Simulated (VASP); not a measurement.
Input of a VASP 6.6.1 run:

The input INCAR:

```
ALGO     = Normal         # electronic algorithm
EDIFF    = 1E-7           # SCF threshold, eV
ENCUT    = 520            # plane-wave cutoff, eV
GGA      = PE             # functional
ISIF     = 2              # what is computed and relaxed
ISMEAR   = -1             # smearing method
LASPH    = T              # aspherical terms in the spheres
LCHARG   = F              # write CHGCAR
LREAL    = Auto         
LWAVE    = F              # write WAVECAR
NBANDS   = 250            # bands
NELECT   = 390.0        
NELM     = 80             # most SCF steps
PREC     = Accurate       # precision mode
SIGMA    = 0.01           # smearing width, eV
```

KPOINTS

```
Automatic mesh
0
Gamma
  1 1 1
  0.25 0.25 0.25
```

The input POSCAR:

```
NaSi48C48
1.0
    9.2818844900      5.3588986200      0.0000000000
   -9.2818845900      5.3588984500      0.0000000000
    0.0000000000      0.0000000000     10.1287833600
Si C Na
48 48 1
Direct
    0.0010812579      0.1643715881      0.9375962208
    0.1686736131      0.0032059215      0.9375995776
    0.3298579058      0.3320111288      0.9375910870
    0.0000869502      0.3324075011      0.4371299931
    0.1667925651      0.1667899777      0.4376472319
    0.3347994167      0.0014633357      0.4379390735
    0.0009044356      0.0006863764      0.6875734975
    0.1664996593      0.3324957960      0.6875569111
    0.3327137689      0.1669221112      0.6875723127
    0.0005116143     -0.0001658343      0.1881013674
    0.1660705876      0.3329424086      0.1881100555
    0.3336172822      0.1673845502      0.1881057114
    0.0156916123      0.6823813280      0.9459186419
    0.1666826694      0.4998798723      0.9376982074
    0.3365214154      0.8353363836      0.9375927653
    0.0011869014      0.8344697250      0.4371331524
    0.1678136246      0.6678631499      0.4371228846
    0.3321298012      0.5001410442      0.4379376913
    0.0063415974      0.5000828150      0.6827985903
    0.1700445042      0.8367140715      0.6859111063
    0.3340226092      0.6675770653      0.6875701407
    0.0002729342      0.5000593682      0.1886822861
    0.1692923340      0.8359599620      0.1914771924
    0.3331731633      0.6671728954      0.1880954437
    0.4996950675      0.1663595234      0.9377116345
    0.6653193778     -0.0034986846      0.9375944437
    0.8331292833      0.3173595561      0.9458968229
    0.4991082820      0.3335107640      0.4371320664
    0.6668489418      0.1657812953      0.4371253528
    0.8334657687     -0.0012160256      0.4379461819
    0.5002528366     -0.0006285313      0.6875703382
    0.6603854919      0.3270487610      0.6827978992
    0.8333752576      0.1633547436      0.6859223614
    0.5007216586      0.0002842738      0.1881072911
    0.6665079897      0.3331821401      0.1886996623
    0.8334209224      0.1641463777      0.1914766000
    0.4976942769      0.6677377562      0.9375977018
    0.6507372198      0.4998395167      0.9458584175
    0.8332100289      0.8333563264      0.9377060070
    0.5001211172      0.8334581588      0.4376439739
    0.6657476071      0.6667508445      0.4371386812
    0.8334586713      0.5001286182      0.4371594142
    0.4967038297      0.5000468954      0.6859281863
    0.6658331160      0.8331641055      0.6875613539
    0.8334158893      0.6729891926      0.6828252470
    0.4974902014      0.5000815879      0.1914679119
    0.6662773681      0.8327303032      0.1881191385
    0.8333909672      0.6669389856      0.1886869264
    0.0002003440      0.1660694609      0.7499653937
    0.1671743766      0.0006815699      0.7499760564
    0.3325643205      0.3331278878      0.7499625305
   -0.0002937301      0.3327971385      0.2495848623
    0.1668319874      0.1668147477      0.2496390643
    0.3355125336      0.0021756984      0.2506496496
    0.0004656582      0.0000139180      0.5005425449
    0.1662973719      0.3329914272      0.5005276369
    0.3334307518      0.1671599887      0.5005411627
    0.0007972214     -0.0010252533      0.0004760690
    0.1648295578      0.3324362510      0.0004905821
    0.3343155890      0.1684410817      0.0004763652
    0.0060106977      0.6726810209      0.7482220451
    0.1687309346      0.4999574171      0.7496047383
    0.3340091358      0.8338396305      0.7499737856
    0.0008417624      0.8337110924      0.2495916746
    0.1670551951      0.6675123962      0.2495832826
    0.3314611898      0.5001619479      0.2506557708
    0.0006011182      0.5000708062      0.4981996179
    0.1678972934      0.8345631976      0.4992829662
    0.3333541169      0.6671304030      0.5005423475
    0.0002534145      0.4999760683      0.0006626660
    0.1754647307      0.8421337592      0.0045153498
    0.3323122860      0.6674607072      0.0004737983
    0.4978697357      0.1645335452      0.7496330734
    0.6664598012     -0.0007722686      0.7499652949
    0.8332785740      0.3272697955      0.7482005223
    0.4999242405      0.3339655890      0.2495763716
    0.6673074308      0.1665907906      0.2495743971
    0.8335049734     -0.0018742008      0.2506593250
    0.5005026790      0.0000986927      0.5005396818
    0.6661757350      0.3328401891      0.4982081086
    0.8334065189      0.1655552842      0.4992855331
    0.5017639513      0.0009664026      0.0004809067
    0.6663260942      0.3329758961      0.0006532868
    0.8333118511      0.1577528067      0.0044906677
    0.4994064598      0.6668643650      0.7499665784
    0.6606072912      0.4999319401      0.7482265866
    0.8332929214      0.8353886075      0.7496146112
    0.5001559219      0.8334950106      0.2496401503
    0.6661314270      0.6663655317      0.2495899962
    0.8334828849      0.5001486301      0.2495554412
    0.4988936559      0.5000644257      0.4992920492
    0.6663289887      0.8329591508      0.5005309937
    0.8333984424      0.6672562039      0.4982240039
    0.4911148392      0.4999800595      0.0044900753
    0.6657745311      0.8314896850      0.0004979868
    0.8333099365      0.6669185029      0.0006694782
    0.8333101852      0.4999466259      0.8456795545
```

Potentials or basis: VASP PAW PBE potentials, release 64 (Si, C, Na_pv).

Command:

```bash
$ cat potpaw_PBE.64/Si/POTCAR potpaw_PBE.64/C/POTCAR potpaw_PBE.64/Na_pv/POTCAR > POTCAR
$ mpirun -np 1 vasp_std > vasp.out
```

Q: Predict the largest force.

A: 0.056 eV/Å.

Forces on the atoms (eV/Å):
```
Si  -0.007  0.022 -0.001
Si   0.005  0.025  0.001
Si   0.007  0.024  0.002
Si   0.001 -0.013  0.004
Si   0.002 -0.009 -0.002
Si  -0.001 -0.011  0.000
Si   0.005 -0.013  0.008
Si  -0.002 -0.012  0.011
Si   0.001 -0.011  0.012
Si   0.002  0.015 -0.013
Si   0.000  0.014 -0.015
Si  -0.002  0.017 -0.016
Si   0.004  0.047  0.006
Si   0.008  0.016  0.000
Si  -0.002  0.023  0.002
Si   0.003 -0.013  0.004
Si   0.000 -0.012  0.003
Si  -0.001 -0.014  0.002
Si   0.009 -0.010  0.008
Si  -0.003 -0.016  0.011
Si  -0.002 -0.014  0.010
Si   0.002  0.015 -0.012
Si   0.000  0.014 -0.015
Si  -0.001  0.015 -0.013
Si  -0.002  0.026 -0.003
Si   0.000  0.024  0.002
Si   0.027  0.009  0.000
Si   0.003 -0.011  0.002
Si   0.001 -0.009  0.004
Si   0.000 -0.011 -0.001
Si  -0.002 -0.011  0.011
Si   0.001 -0.016  0.009
Si  -0.003 -0.008  0.011
Si   0.003  0.017 -0.015
Si   0.003  0.013 -0.016
Si  -0.004  0.013 -0.019
Si   0.009  0.024 -0.001
Si  -0.021  0.003  0.007
Si  -0.004  0.013  0.000
Si   0.003 -0.012  0.000
Si   0.001 -0.011  0.004
Si  -0.001 -0.015  0.005
Si   0.000 -0.009  0.012
Si   0.004 -0.014  0.011
Si  -0.011 -0.009  0.006
Si   0.001  0.012 -0.016
Si   0.000  0.014 -0.016
Si   0.000  0.014 -0.012
C   -0.010  0.008 -0.011
C   -0.008  0.014 -0.012
C    0.005  0.008 -0.009
C    0.000 -0.018  0.014
C    0.000 -0.018  0.013
C   -0.001 -0.015  0.014
C   -0.001  0.013 -0.014
C   -0.001  0.010 -0.008
C   -0.003  0.009 -0.007
C    0.001 -0.016  0.012
C   -0.009 -0.011  0.007
C   -0.005 -0.028  0.007
C    0.000  0.049 -0.026
C    0.001  0.013 -0.004
C    0.003  0.017 -0.012
C    0.000 -0.016  0.011
C   -0.001 -0.017  0.013
C   -0.003 -0.019  0.004
C    0.005  0.015 -0.005
C    0.000  0.013 -0.007
C   -0.001  0.012 -0.009
C    0.006 -0.010  0.010
C   -0.004 -0.003  0.008
C   -0.002 -0.015  0.010
C   -0.001  0.004 -0.011
C   -0.004  0.003 -0.009
C    0.036 -0.014 -0.025
C    0.001 -0.020  0.012
C   -0.003 -0.022  0.014
C    0.002 -0.022  0.013
C    0.001  0.010 -0.015
C    0.000  0.015 -0.006
C   -0.001  0.008 -0.007
C    0.006 -0.019  0.008
C   -0.005 -0.021  0.023
C    0.000 -0.018  0.011
C    0.009  0.011 -0.010
C   -0.043 -0.012 -0.029
C   -0.001  0.013 -0.009
C   -0.001 -0.019  0.009
C    0.001 -0.022  0.010
C    0.001 -0.015  0.009
C   -0.006  0.009 -0.007
C   -0.002  0.009 -0.006
C    0.001  0.012 -0.005
C    0.002 -0.015  0.004
C    0.002 -0.007  0.005
C   -0.009 -0.007  0.018
Na   0.001  0.000  0.022
```

Caveat: the cell carries a net charge on a neutralising background, which shifts energy and pressure.

The PBE single point behind this (97 atoms in its input) needed 39 min (wall time) on one MPI rank of Intel Xeon Platinum 8375C (Ice Lake). The host was shared with other jobs.
